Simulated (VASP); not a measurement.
# Ti18H (a cell with a defect) in VASP: single point with PBEsol

Aim: the single point of Ti18H (a cell with a defect) with PBEsol.

Everything below comes from runs of VASP 6.6.1. Logs are shortened: lines on timing, memory, paths and dates and some standing lists are left out, and cuts for length are marked.

## Step 1: The cell of the first run

The cell holds a defect, 19 atoms: a = 6.805 Å, b = 6.805 Å, c = 6.805 Å, α = 79.48°, β = 79.48°, γ = 79.48°.

## Step 2: Single point, PBEsol

Input file INCAR:

```
SYSTEM = Ti18H
  PREC = Accurate
  ENCUT = 450
  EDIFF = 1E-6
  ISMEAR = 0
  SIGMA = 0.1
  LREAL = .False.
  LASPH = .True.
  NELM = 120
  ALGO = Normal
  ISIF = 2
  LWAVE = .False.
  LCHARG = .True.
  GGA = PS
  LVHAR = .True.
  NBANDS = 124
  GGA_COMPAT = .False.
  KPAR = 8
```

Input file KPOINTS:

```
Automatic mesh
0
Gamma
  4 4 4
  0.5 0.5 0.5
```

Input file POSCAR:

```
Ti18H
1.0
    4.3506528002     -2.5118505654     -4.5909904469
   -4.3506528002     -2.5118505654     -4.5909904469
    0.0000000000      5.0237011307     -4.5909904469
Ti H
18 1
Direct
    0.1389486656      0.4691855441      0.1358727839
    0.8023737581      0.4683197514      0.4759276374
    0.4748989977      0.1330215673      0.1359132634
    0.4743428130      0.4684590982      0.8031973656
    0.1429839013      0.1371413299      0.4707186313
    0.7879524894      0.7820152195      0.1468372139
    0.8061906129      0.1362635620      0.8029988145
    0.4741432899      0.7965822581      0.4759589840
    0.1418315969      0.8005095314      0.8031144750
    0.2039990465      0.1982461167      0.8506548518
    0.8647101143      0.2045172347      0.1923037012
    0.5328500443      0.8594396540      0.8564252837
    0.5321186260      0.1920020807      0.5248686054
    0.2102432777      0.8584505996      0.1924697140
    0.8652461858      0.5268981108      0.8563426300
    0.8684930675      0.8627741556      0.5223301476
    0.5236130405      0.5177297855      0.1969342006
    0.1979401062      0.5263526607      0.5250653109
   -0.0428673016     -0.0490148848      0.1431913761
```

Potentials or basis: VASP PAW PBE potentials, release 64 (Ti_sv, H).

On the command line:

```bash
$ cat potpaw_PBE.64/Ti_sv/POTCAR potpaw_PBE.64/H/POTCAR > POTCAR
$ mpirun -np 8 vasp_std > vasp.out
```

OUTCAR:

```text
SYSTEM = Ti18H
   PREC = Accurate
   ENCUT = 450
   EDIFF = 1E-6
   ISMEAR = 0
   LREAL = .False.
   LASPH = .True.
   NELM = 120
   ISIF = 2
   GGA = PS

 ion  position               nearest neighbor table
   1  0.139  0.469  0.136-  11 2.75  17 2.81  15 2.83  10 2.84  18 2.85  14 2.88   9 2.89   6 2.89
                             5 2.90   4 2.91
   2  0.802  0.468  0.476-  11 2.80   6 2.80  13 2.80  15 2.81   4 2.85   8 2.86  17 2.86   7 2.87
                            18 2.88  16 2.88
   3  0.475  0.133  0.136-  14 2.76  17 2.81  12 2.83  10 2.84  13 2.85  11 2.89   7 2.89   6 2.90
                             5 2.90   4 2.91
   4  0.474  0.468  0.803-  10 2.77  18 2.83  13 2.84  17 2.85   2 2.85   8 2.85  15 2.86  12 2.86
                             7 2.89   9 2.89   1 2.91   3 2.91
   5  0.143  0.137  0.471-  10 2.81  16 2.81  13 2.84  18 2.84  11 2.84  14 2.84   3 2.90   1 2.90
                             9 2.91   7 2.91
   6  0.788  0.782  0.147-  19 1.76  17 2.71  12 2.78  15 2.78   2 2.80   8 2.80  16 2.88   1 2.89
                             3 2.90
   7  0.806  0.136  0.803-  12 2.82  13 2.82  16 2.83  15 2.86   2 2.87  11 2.88   4 2.89   3 2.89
                            10 2.90   5 2.91
   8  0.474  0.797  0.476-  14 2.80  18 2.80   6 2.80  12 2.81   4 2.85   2 2.86  17 2.86   9 2.87
                            13 2.88  16 2.88
   9  0.142  0.801  0.803-  15 2.82  18 2.82  16 2.83  12 2.86   8 2.87  14 2.88   1 2.89   4 2.89
                            10 2.90   5 2.91
  10  0.204  0.198  0.851-   4 2.77   5 2.81   3 2.84   1 2.84  18 2.84  13 2.85   9 2.90   7 2.90
                            15 2.90  12 2.91
  11  0.865  0.205  0.192-  19 1.79   1 2.75   2 2.80   5 2.84  17 2.85  15 2.87   7 2.88   3 2.89
                            13 2.90
  12  0.533  0.859  0.856-   6 2.78   8 2.81   7 2.82   3 2.83   4 2.86   9 2.86  14 2.87  13 2.89
                            15 2.89  10 2.91  16 2.91
  13  0.532  0.192  0.525-   2 2.80   7 2.82   4 2.84   5 2.84  17 2.84  10 2.85   3 2.85   8 2.88
                            12 2.89  11 2.90  16 2.90  18 2.91
  14  0.210  0.858  0.192-  19 1.79   3 2.76   8 2.80   5 2.84  17 2.85  12 2.87   9 2.88   1 2.88
                            18 2.89
  15  0.865  0.527  0.856-   6 2.78   2 2.81   9 2.82   1 2.83   4 2.86   7 2.86  11 2.87  18 2.89
                            12 2.89  10 2.90  16 2.91
  16  0.868  0.863  0.522-   5 2.81   9 2.83   7 2.83   6 2.88   8 2.88   2 2.88  13 2.90  18 2.90
                            12 2.91  15 2.91
  17  0.524  0.518  0.197-   6 2.71   1 2.81   3 2.81  13 2.84  18 2.85   4 2.85  14 2.85  11 2.85
                             2 2.86   8 2.86
  18  0.198  0.526  0.525-   8 2.80   9 2.82   4 2.83   5 2.84  10 2.84  17 2.85   1 2.85   2 2.88
                            15 2.89  14 2.89  16 2.90  13 2.91
  19  0.957  0.951  0.143-   6 1.76  14 1.79  11 1.79

  LATTYP: Found a trigonal (rhomboedric) cell.
 ALAT       =     6.8054953041
 COS(alpha) =     0.1826287257

  Lattice vectors:

 A1 = (   4.3506528002,  -2.5118505654,  -4.5909904469)
 A2 = (  -4.3506528002,  -2.5118505654,  -4.5909904469)
 A3 = (   0.0000000000,   5.0237011307,  -4.5909904469)

Analysis of symmetry for initial positions (statically):
=====================================================================
 Subroutine PRICEL returns:
 Original cell was already a primitive cell.

 Routine SETGRP: Setting up the symmetry group for a
 trigonal (rhombohedral) supercell.

 Subroutine GETGRP returns: Found  1 space group operations
 (whereof  1 operations were pure point group operations)
 out of a pool of 12 trial point group operations.

The static configuration has the point symmetry C_1 .

Analysis of symmetry for dynamics (positions and initial velocities):
=====================================================================
 Subroutine PRICEL returns:
 Original cell was already a primitive cell.

 Routine SETGRP: Setting up the symmetry group for a
 trigonal (rhombohedral) supercell.

 Subroutine GETGRP returns: Found  1 space group operations
 (whereof  1 operations were pure point group operations)
 out of a pool of 12 trial point group operations.

The dynamic configuration has the point symmetry C_1 .

 Subroutine INISYM returns: Found  1 space group operations
 (whereof  1 operations are pure point group operations),
 and found     1 'primitive' translations

----------------------------------------------------------------------------------------

                                     Primitive cell

  volume of cell :     301.0273

  direct lattice vectors                    reciprocal lattice vectors
     4.350652800 -2.511850565 -4.590990447     0.114925282 -0.066352143 -0.072605974
    -4.350652800 -2.511850565 -4.590990447    -0.114925282 -0.066352143 -0.072605974
     0.000000000  5.023701131 -4.590990447     0.000000000  0.132704285 -0.072605974

  length of vectors
     6.805495304  6.805495304  6.805495304     0.151268155  0.151268155  0.151268155

  position of ions in fractional coordinates (direct lattice)
     0.138948666  0.469185544  0.135872784
     0.802373758  0.468319751  0.475927637
     0.474898998  0.133021567  0.135913263
     0.474342813  0.468459098  0.803197366
     0.142983901  0.137141330  0.470718631
     0.787952489  0.782015220  0.146837214
[... 11 lines left out ...]
     0.197940106  0.526352661  0.525065311
     0.957132698  0.950985115  0.143191376

  ion indices of the primitive-cell ions
   primitive index   ion index
                 1           1
                 2           2
                 3           3
                 4           4
                 5           5
                 6           6
[... 11 lines left out ...]
                18          18
                19          19

----------------------------------------------------------------------------------------

 KPOINTS: Automatic mesh

Automatic generation of k-mesh.
 Grid dimensions read from file:
 generate k-points for:    4    4    4

 Generating k-lattice:

  Cartesian coordinates                     Fractional coordinates (reciprocal lattice)
     0.028731321 -0.016588036 -0.018151494     0.250000000  0.000000000 -0.000000000
    -0.028731321 -0.016588036 -0.018151494     0.000000000  0.250000000 -0.000000000
     0.000000000  0.033176071 -0.018151494    -0.000000000 -0.000000000  0.250000000

  Length of vectors
     0.037817039  0.037817039  0.037817039

  Shift w.r.t. Gamma in fractional coordinates (k-lattice)
     0.500000000  0.500000000  0.500000000

 Subroutine IBZKPT returns following result:
 ===========================================

 Found     32 irreducible k-points:

 Following reciprocal coordinates:
            Coordinates               Weight
  0.125000  0.125000  0.125000      2.000000
  0.375000  0.125000  0.125000      2.000000
  0.125000  0.375000  0.125000      2.000000
  0.125000  0.125000  0.375000      2.000000
 -0.375000  0.125000  0.125000      2.000000
  0.125000 -0.375000  0.125000      2.000000
[... 16 lines left out ...]
 -0.375000  0.125000 -0.125000      2.000000
  0.375000  0.125000 -0.125000      2.000000
 [... further k-points ...]
   k-points           NKPTS =     32   k-points in BZ     NKDIM =     32   number of bands    NBANDS=    124
   number of dos      NEDOS =    301   number of ions     NIONS =     19
   total plane-waves  NPLWV = 110592
   dimension x,y,z NGX =    48 NGY =   48 NGZ =   48
   dimension x,y,z NGXF=    96 NGYF=   96 NGZF=   96
   ions per type =              18   1
   NGX,Y,Z   is equivalent  to a cutoff of  11.73, 11.73, 11.73 a.u.
   NGXF,Y,Z  is equivalent  to a cutoff of  23.45, 23.45, 23.45 a.u.
 SYSTEM =  Ti18H
   PREC   = accura    normal or accurate (medium, high low for compatibility)
   ISTART =      0    job   : 0-new  1-cont  2-samecut
   ICHARG =      2    charge: 1-file 2-atom 10-const
   ISPIN  =      1    spin polarized calculation?
   LNONCOLLINEAR =      F non collinear calculations
   LSORBIT =      F    spin-orbit coupling
   LASPH  =      T    aspherical Exc in radial PAW
   ENCUT  =  450.0 eV  33.07 Ry    5.75 a.u.  11.77 11.77 11.77*2*pi/ulx,y,z
   NELM   =    120;   NELMIN=  2; NELMDL= -5     # of ELM steps
   EDIFF  = 0.1E-05   stopping-criterion for ELM
   LREAL  =      F    real-space projection
   EDIFFG = 0.1E-04   stopping-criterion for IOM
   NSW    =      0    number of steps for IOM
   IBRION =     -1    ionic relax: 0-MD 1-quasi-New 2-CG
   NFREE  =      0    steps in history (QN), initial steepest desc. (CG)
   ISIF   =      2    stress and relaxation
   ISYM   =      2    0-nonsym 1-usesym 2-fastsym
   POTIM  = 0.5000    time-step for ionic-motion
   TEBEG  =    0.0;   TEEND  =   0.0 temperature during run
   PSTRESS=    0.0 pullay stress
   NELECT =     217.0000    total number of electrons
   NUPDOWN=      -1.0000    fix difference up-down
   EMIN   =  10.00;   EMAX   =-10.00  energy-range for DOS
   EFERMI =   0.00;   METHOD = LEGACY
   ISMEAR =     0;   SIGMA  =   0.10  broadening in eV -4-tet -1-fermi 0-gaus
   EFERMI_NEDOS =   21; number of points for ismear=-14 and -15
   IALGO  =     38    algorithm
   IMIX   =      4    mixing-type and parameters
     AMIX     =   0.40;   BMIX     =  1.00
     AMIX_MAG =   1.60;   BMIX_MAG =  1.00
  volume/ion in A,a.u.               =      15.84       106.92
  Fermi-wavevector in a.u.,A,eV,Ry     =   1.467888  2.773905 29.316390  2.154694
  Thomas-Fermi vector in A             =   2.583451
   LORBIT       =      0    0 simple, 1 ext, 2 COOP (PROOUT), +10 PAW based schemes
   GGA     = PS    functional components
   LHFCALC =     F    Hartree Fock is set to
   AEXX    =    0.0000 exact exchange contribution
   IVDW    =     0    specifies the selected vdW correction
   LEPSILON=     F    determine dielectric tensor
   LRPA    =     F    only Hartree local field effects (RPA)
 non-spin polarized calculation
 Gauss-broadening in eV      SIGMA  =   0.10
  energy-cutoff  :      450.00
  volume of cell :      301.03
 maximum number of plane-waves:      6550
   NGX = 23   NGY = 23   NGZ = 23

 number of electron     217.0000014 magnetization

 Free energy of the ion-electron system (eV)
  ---------------------------------------------------
  ext. energy  EPLUGINS =         0.00000000
  ---------------------------------------------------
  free energy    TOTEN  =      -153.46922051 eV

  energy without entropy =     -153.37772028  energy(sigma->0) =     -153.42347040

 E-fermi :   8.6467     XC(G=0): -11.8516

 val. band max:        8.6461576629   @ k =   0.3750   0.1250  -0.1250
 cond. band min:       8.6492713275   @ k =  -0.3750   0.1250   0.1250
 fundamental gap:      0.0031136645
 Fermi energy:         8.6467292599

 k-point     1 :       0.1250    0.1250    0.1250
  band No.  band energies     occupation
      1     -47.9012      2.00000
      2     -47.8305      2.00000
      3     -47.8021      2.00000
      4     -47.7936      2.00000
      5     -47.7762      2.00000
      6     -47.7679      2.00000
[... 112 lines left out ...]
    119       9.3347      0.00000
    120       9.3584      0.00000

 k-point     2 :       0.3750    0.1250    0.1250
  band No.  band energies     occupation
      1     -47.8862      2.00000
      2     -47.8439      2.00000
      3     -47.8119      2.00000
      4     -47.7900      2.00000
      5     -47.7765      2.00000
      6     -47.7682      2.00000
[... 2703 lines left out ...]
      4     -47.7959      2.00000
      5     -47.7771      2.00000
      6     -47.7678      2.00000
[... 112 lines left out ...]
    119       9.2717      0.00000
    120       9.3513      0.00000

 [... further k-points ...]

 [bands above 120 left out]

------------------------ aborting loop because EDIFF is reached ----------------------------------------

  FORCE on cell =-STRESS in cart. coord.  units (eV):
  Direction    XX          YY          ZZ          XY          YZ          ZX
  --------------------------------------------------------------------------------------
  -------------------------------------------------------------------------------------
  Total       -0.9423818      2.6115983      2.7619322      0.0223899      0.9312370     -0.0134156
  in kB       -5.0157007     13.8998815     14.7000135      0.1191673      4.9563841     -0.0714026
  external PRESSURE =       7.8613981 kB  Pullay stress =       0.0000000 kB

 VOLUME and BASIS-vectors are now :
 -----------------------------------------------------------------------------
  energy-cutoff  :      450.00
  volume of cell :      301.03
      direct lattice vectors                 reciprocal lattice vectors
     4.350652800 -2.511850565 -4.590990447     0.114925282 -0.066352143 -0.072605974
    -4.350652800 -2.511850565 -4.590990447    -0.114925282 -0.066352143 -0.072605974
     0.000000000  5.023701131 -4.590990447     0.000000000  0.132704285 -0.072605974

 POSITION                                       TOTAL-FORCE (eV/Angst)
 -----------------------------------------------------------------------------------
     -1.43675     -0.84496     -3.41573        -0.002065      0.000399     -0.002191
      1.45335     -0.80087     -8.01872        -0.001095     -0.001872     -0.001553
      1.48739     -0.84422     -3.41493         0.004083     -0.000826     -0.003837
      0.02560      1.66685     -8.01587        -0.001776      0.001741      0.001625
      0.02542      1.66112     -3.44712        -0.000542      0.002506     -0.000585
      0.02583     -3.20586     -7.88183        -0.002529      0.024391      0.009515
[... 11 lines left out ...]
     -1.42881      0.81846     -5.73579        -0.000712     -0.001573      0.003596
      0.02675     -4.07356     -9.41754        -0.009916     -0.000003      0.008182
 -----------------------------------------------------------------------------------
    total drift:                               -0.000223     -0.000237      0.000915

  FREE ENERGIE OF THE ION-ELECTRON SYSTEM (eV)
  ---------------------------------------------------
  free  energy   TOTEN  =      -153.4692205121 eV

  energy  without entropy=     -153.3777202783  energy(sigma->0) =     -153.42347040
```

Run time: 5.1 min. Hardware: 8 MPI ranks of Intel Xeon Platinum 8488C (Sapphire Rapids), shared host; peak memory 0.75 GiB.

Results:

| Item | Value |
| --- | --- |
| Free energy | -153.4692 eV |
| Pressure | 0.8 GPa |
| Largest force | 0.026 eV/Å |
| Band gap on the k mesh | zero (an odd number of electrons rules out a gap without spin polarisation) |

Forces in eV/Å, atoms in the order of the input:
```
Ti  -0.002  0.000 -0.002
Ti  -0.001 -0.002 -0.002
Ti   0.004 -0.001 -0.004
Ti  -0.002  0.002  0.002
Ti  -0.001  0.003 -0.001
Ti  -0.003  0.024  0.010
Ti  -0.003 -0.004  0.000
Ti   0.002 -0.001 -0.001
Ti   0.005 -0.005 -0.002
Ti   0.002 -0.007  0.001
Ti  -0.011  0.001 -0.001
Ti  -0.002 -0.002  0.003
Ti   0.000  0.000 -0.003
Ti   0.018 -0.004 -0.015
Ti  -0.001 -0.002 -0.001
Ti   0.003 -0.003  0.004
Ti   0.002  0.003  0.000
Ti  -0.001 -0.002  0.004
H   -0.010  0.000  0.008
```

Stress tensor (GPa, compression positive):
```
-0.50  0.01 -0.01
 0.01  1.39  0.50
-0.01  0.50  1.47
```

Levels at points of the mesh, in eV from the Fermi level:
| k point | band 104 | band 105 | band 106 | band 107 | band 108 | band 109 | band 110 | band 111 | band 112 | band 113 |
| --- | --- | --- | --- | --- | --- | --- | --- | --- | --- | --- |
| (0.12, 0.12, 0.12) | -0.60 | -0.60 | -0.53 | -0.15 | 0.13 | 0.19 | 0.19 | 0.35 | 0.39 | 0.49 |

Caveat: the PAW data sets were made with another functional, which shifts forces and pressure a little.
